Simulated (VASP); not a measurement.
**CdS: single point with r2SCAN**

CdS:

```xyz
4
Lattice="4.1448 0.0000 0.0000 -2.0724 3.5895 0.0000 0.0000 0.0000 6.8688" Properties=species:S:1:pos:R:3 pbc="T T T"
Cd    0.0000    2.3930    0.0154
Cd    2.0724    1.1965    3.4498
S     0.0000    2.3930    2.5741
S     2.0724    1.1965    6.0085
```

```yaml
Program: VASP 6.6.1
Task: single point
Functional: r2SCAN
Potentials_or_basis: VASP PAW PBE potentials, release 64 (Cd, S)
Cutoff: 550 eV
k_mesh: 6 × 6 × 4
Occupations: gaussian, width 0.01 eV
Spin: no spin polarisation
```

```
Pressure               : -0.1 GPa
Largest force          : 0.004 eV/Å
Band gap on the k mesh : 1.57 eV
```

Forces in eV/Å, atoms in the order of the input:
```
Cd   0.000  0.000  0.004
Cd   0.000  0.000  0.004
S    0.000  0.000 -0.004
S    0.000  0.000 -0.004
```

Stress tensor (GPa, compression positive):
```
 0.26  0.00  0.00
 0.00  0.26  0.00
 0.00  0.00 -0.74
```

Levels at points of the mesh, in eV from the valence-band top:
| k point | band 15 | band 16 | band 17 | band 18 | band 19 | band 20 | band 21 | band 22 |
| --- | --- | --- | --- | --- | --- | --- | --- | --- |
| (0.00, 0.00, 0.00) | -0.71 | -0.11 | 0.00 | 0.00 | 1.57 | 3.33 | 7.06 | 7.06 |
| (0.50, 0.00, 0.00) | -2.62 | -1.80 | -1.31 | -0.73 | 4.08 | 4.32 | 5.32 | 6.68 |
| (0.00, 0.00, 0.50) | -0.37 | -0.37 | -0.37 | -0.37 | 3.27 | 3.27 | 6.54 | 6.54 |
| (0.50, 0.00, 0.50) | -1.38 | -1.38 | -1.30 | -1.30 | 3.80 | 3.80 | 5.77 | 5.77 |

Run time: 5.2 min on 1 thread of Intel Xeon 8259CL (shared host), peak memory 0.26 GiB.

Caveat: the PAW data sets were made with another functional, which shifts forces and pressure a little.
